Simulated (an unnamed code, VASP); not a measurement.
One calculation of Si3N4, two programs

The input INCAR:

```
SYSTEM = Si3N4
PREC     = Accurate       ! precision mode
ENCUT    = 520            ! plane-wave cutoff, eV
EDIFF    = 1E-6           ! SCF threshold, eV
ISMEAR   = -1             ! smearing method
SIGMA    = 0.02           ! smearing width, eV
LREAL    = .False.        ! projectors in reciprocal space
LASPH    = .True.         ! aspherical terms in the spheres
NELM     = 100            ! most SCF steps
ALGO     = Normal         ! electronic algorithm
ISIF     = 2              ! what is computed and relaxed
LWAVE    = .False.        ! write WAVECAR
LCHARG   = .False.        ! write CHGCAR
GGA      = PE             ! functional
IBRION   = 2              ! ionic algorithm
NSW      = 80             ! ionic steps
EDIFFG   = -0.02          ! ionic threshold
```

File KPOINTS:

```
regular mesh
0
Gamma
  4 4 9
  0 0 0
```

POSCAR

```
Si3N4
1.0
    7.6272000000      0.0000000000      0.0000000000
   -3.8136000000      6.6053489597      0.0000000000
    0.0000000000      0.0000000000      2.9182000000
Si N
6 8
Direct
    0.1842000000      0.7704000000      0.2500000000
    0.4138000000      0.1842000000      0.7500000000
    0.2296000000      0.4138000000      0.2500000000
    0.8158000000      0.2296000000      0.7500000000
    0.5862000000      0.8158000000      0.2500000000
    0.7704000000      0.5862000000      0.7500000000
    0.3333333333      0.6666666667      0.2500000000
    0.6666666667      0.3333333333      0.7500000000
    0.3399000000      0.0357000000      0.2500000000
    0.3042000000      0.3399000000      0.7500000000
    0.9643000000      0.3042000000      0.2500000000
    0.6601000000      0.9643000000      0.7500000000
    0.6958000000      0.6601000000      0.2500000000
    0.0357000000      0.6958000000      0.7500000000
```

Input for the unnamed code:

```yaml
crystal:
  lattice:
    - [7.6272, 0.0, 0.0]
    - [-3.8136, 6.6053489597, 0.0]
    - [0.0, 0.0, 2.9182]
  atoms:
    - { symbol: Si, position: [0.1842, 0.7704, 0.25] }
    - { symbol: Si, position: [0.4138, 0.1842, 0.75] }
    - { symbol: Si, position: [0.2296, 0.4138, 0.25] }
    - { symbol: Si, position: [0.8158, 0.2296, 0.75] }
    - { symbol: Si, position: [0.5862, 0.8158, 0.25] }
    - { symbol: Si, position: [0.7704, 0.5862, 0.75] }
    - { symbol: "N", position: [0.3333333333, 0.6666666667, 0.25] }
    - { symbol: "N", position: [0.6666666667, 0.3333333333, 0.75] }
    - { symbol: "N", position: [0.3399, 0.0357, 0.25] }
    - { symbol: "N", position: [0.3042, 0.3399, 0.75] }
    - { symbol: "N", position: [0.9643, 0.3042, 0.25] }
    - { symbol: "N", position: [0.6601, 0.9643, 0.75] }
    - { symbol: "N", position: [0.6958, 0.6601, 0.25] }
    - { symbol: "N", position: [0.0357, 0.6958, 0.75] }
kpoints:
  mp_grid: { grid: [4, 4, 9] }
scf:
  occupations: { method: fermi_dirac, width: 0.02 }
hamiltonian:
  xc: pbe
  pseudopotentials: { kind: paw, frozen_core: stored }
output:
  forces: true
  stress: true
  populations: true
  efg: { quadrupole_moments_barn: { "N": 0.02044 } }
  write_density: true
  write_potential: true
  elf: true
  volumetric_format: npy
relax:
  f_tol: 0.02
  max_steps: 60
```

Alike in both runs: task relaxation of the atoms; functional PBE; k mesh 4 × 4 × 9; occupations fermi-dirac, width 0.02 eV; no spin polarisation.

|  | VASP | unnamed code |
| --- | --- | --- |
| version | VASP 6.6.1 | unnamed code |
| potentials or method | VASP PAW PBE potentials, release 64 (Si, N) | plane-wave PAW, scalar-relativistic |
| plane-wave cutoff (eV) | 520 | 420 |
| valence electrons in the cell | 64 | 64 |

|  | VASP | unnamed code | unnamed code less VASP |
| --- | --- | --- | --- |
| gap on the k mesh at the Fermi level, each at its own relaxed structure (eV) | 4.29 | 4.30 | +0.012 |

The unnamed code's warnings: stress scf threshold loose.

Time and hardware:

|  | unnamed code | VASP |
| --- | --- | --- |
| wall time | 23 s | not given |
| run on | 1 thread | 1 core |
| processor | Intel Xeon 6975P-C (Granite Rapids) | virtual AMD Turin |
| launch command | `dft run input.yaml --threads 1 --pin off --max-ram 3072MiB --backend cpu --events-out ev --progress --plain --runs-dir out` | `mpirun -np 1 vasp_std > vasp.out` |

Each time is that of a single run on a host shared with other jobs, which can slow it. The unnamed code's time covers its whole relaxation, of 5 steps. The unnamed code was a development build. These times show the scale of the cost.
